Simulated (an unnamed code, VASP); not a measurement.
## One calculation of BeAl3, two programs

INCAR

```
SYSTEM = BeAl3
ALGO = Normal
EDIFF = 1E-7
ENCUT = 520
GGA = PE
ISIF = 2
ISMEAR = 0
LASPH = .True.
LCHARG = .False.
LREAL = .False.
LWAVE = .False.
NBANDS = 21
NELM = 60
PREC = Accurate
SIGMA = 0.1
```

The input KPOINTS:

```
k-points
0
Gamma
  6 2 4
  0 0 0
```

Contents of POSCAR:

```
BeAl3
1.0
    2.8112323734      0.0000000000      0.0000000000
    0.0000000000      8.2167248470      0.0000000000
    0.0000000000      0.0000000000      5.1675846577
Be Al
2 6
Direct
    0.0000000000      0.5000000000      0.7043546731
    0.5000000000      0.5000000000      0.0414365176
    0.5000000000      0.3125748187      0.4446747828
    0.0000000000      0.2599564902      0.9737861347
    0.5000000000      0.0000000000      0.7748786936
    0.0000000000      0.0000000000      0.3144196525
    0.5000000000      0.6874251813      0.4446747828
    0.0000000000      0.7400435098      0.9737861347
```

Input for the unnamed code:

```yaml
crystal:
  lattice:
    - [2.8112323734, 0.0, 0.0]
    - [0.0, 8.216724847, 0.0]
    - [0.0, 0.0, 5.1675846577]
  atoms:
    - { symbol: Be, position: [0.0, 0.5, 0.7043546731] }
    - { symbol: Be, position: [0.5, 0.5, 0.0414365176] }
    - { symbol: Al, position: [0.5, 0.3125748187, 0.4446747828] }
    - { symbol: Al, position: [0.0, 0.2599564902, 0.9737861347] }
    - { symbol: Al, position: [0.5, 0.0, 0.7748786936] }
    - { symbol: Al, position: [0.0, 0.0, 0.3144196525] }
    - { symbol: Al, position: [0.5, 0.6874251813, 0.4446747828] }
    - { symbol: Al, position: [0.0, 0.7400435098, 0.9737861347] }
basis:
  ecutwfc: 420
kpoints:
  mp_grid: { grid: [6, 2, 4] }
hamiltonian:
  xc: pbe
scf:
  occupations: { method: gaussian, width: 0.1 }
  lower_state_search: "off"
output:
  forces: true
  stress: true
  eigenvalues: true
```

Change from the starting cell: the structure that the rattled cell fell into.

Alike in both runs: task single point; functional PBE; k mesh 6 × 2 × 4; occupations gaussian, width 0.1 eV; no spin polarisation.

|  | VASP | unnamed code |
| --- | --- | --- |
| version | VASP 6.6.1 | unnamed code |
| potentials or method | VASP PAW PBE potentials, release 64 (Be, Al) | scalar-relativistic, plane waves, PAW |
| plane-wave cutoff (eV) | 520 | 420 |
| valence electrons in the cell | 22 | 22 |

|  | VASP | unnamed code | unnamed code less VASP |
| --- | --- | --- | --- |
| gap on the k mesh at the Fermi level (eV) | none | none | - |
| pressure (GPa) | 0.4 | 0.4 | +0.01 |
| traceless stress, the component that is largest in VASP (GPa) | 2.24 | 2.24 | +0.002 |
| rms of the force components (eV/Å) | 0.094 | 0.093 | -0.0011 |

Atom by atom the forces differ by 0.002 eV/Å (rms over components). A gap of «none» marks a metal or a gap that the smearing closes. With one functional, cell and mesh, what is left measures potentials, basis and numerics.

The k mesh is coarse, so the values compare programs but aren't converged.

Time and hardware:

- unnamed code: 8.4 s of wall time on 1 thread of an Arm Neoverse N1, started by `dft run input.yaml --threads 1 --pin off --max-ram 2048MiB --backend cpu --events-out ev --progress --plain --runs-dir out`.

Each run was timed once on a shared host, so it is rough. A run may also have computed things that aren't shown. The unnamed code was a development build.
